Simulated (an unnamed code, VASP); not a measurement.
# Two plane-wave programs on WC

INCAR

```
SYSTEM = WC
  ALGO = Normal
  EDIFF = 1E-6
  ENCUT = 520
  GGA = PS
  ISIF = 2
  ISMEAR = 1
  LASPH = .TRUE.
  LCHARG = .TRUE.
  LELF = .TRUE.
  LREAL = .FALSE.
  LVHAR = .TRUE.
  LWAVE = .FALSE.
  NBANDS = 16
  NELM = 100
  PREC = Accurate
  SIGMA = 0.2
```

Contents of KPOINTS:

```
k-points
0
G
  18 18 16
  0 0 0
```

The input POSCAR:

```
WC
1.0
    2.9005014360      0.0000000000      0.0000000000
   -1.4502507180      2.5119079273      0.0000000000
    0.0000000000      0.0000000000      2.8290000000
W C
1 1
Direct
    0.0000000000      0.0000000000      0.0000000000
    0.6362538297      0.3181269149      0.4771903723
```

Input for the unnamed code:

```yaml
crystal:
  lattice:
    - [2.900501436, 0.0, 0.0]
    - [-1.450250718, 2.5119079273, 0.0]
    - [0.0, 0.0, 2.829]
  atoms:
    - { symbol: W, position: [0.0, 0.0, 0.0] }
    - { symbol: C, position: [0.6362538297, 0.3181269149, 0.4771903723] }
basis:
  ecutwfc: 420
kpoints:
  mp_grid: { grid: [18, 18, 16] }
hamiltonian:
  xc: pbesol
scf:
  occupations: { method: methfessel_paxton, width: 0.2 }
output:
  forces: true
  stress: true
  eigenvalues: true
```

Change from the starting cell: all C atoms moved +0.100 Å, as atom 2 towards its neighbour atom 1 (W) at 2.192 Å.

Alike in both runs: task single point; functional PBEsol; k mesh 18 × 18 × 16; occupations methfessel-paxton of order 1, width 0.2 eV; no spin polarisation.

```csv
,VASP,unnamed code
version,VASP 6.6.1,unnamed code
potentials or method,"VASP PAW PBE potentials, release 64 (W_sv, C)","scalar-relativistic, plane waves, PAW"
plane-wave cutoff (eV),520,420
valence electrons in the cell,18,18
```

The unnamed code gave:

| Quantity | Value |
| --- | --- |
| gap on the k mesh at the Fermi level (eV) | none |
| pressure (GPa) | 1.1 |
| traceless stress, the component that is largest in VASP (GPa) | 3.08 |
| rms of the force components (eV/Å) | 0.926 |

Q: What did VASP give for the same quantities?

A: gap on the k mesh at the Fermi level (eV): none; pressure (GPa): 2.4; traceless stress, the component that is largest in VASP (GPa): 3.16; rms of the force components (eV/Å): 0.933.

VASP's potentials were made for PBE, not for PBEsol. Atom by atom the forces differ by 0.008 eV/Å (rms over components). A gap of «none» marks a metal or a gap that the smearing closes.

Neither program's run includes spin-orbit coupling.

Time and hardware:

|  | unnamed code | VASP |
| --- | --- | --- |
| wall time | 28 s | not given |
| run on | 1 thread | 1 core |
| processor | Intel Xeon at 2.7 GHz | Intel Xeon Platinum 8559C (Emerald Rapids) |
| launch command | `dft run input.yaml --threads 1 --pin off --max-ram 2560MiB --backend cpu --events-out ev --progress --plain --runs-dir out` | `mpirun -np 1 vasp_std > vasp.out` |

Each time is that of a single run on a shared host, so it is rough. A run may also have computed things that aren't shown. The unnamed code was a development build. These times show the scale of the cost.
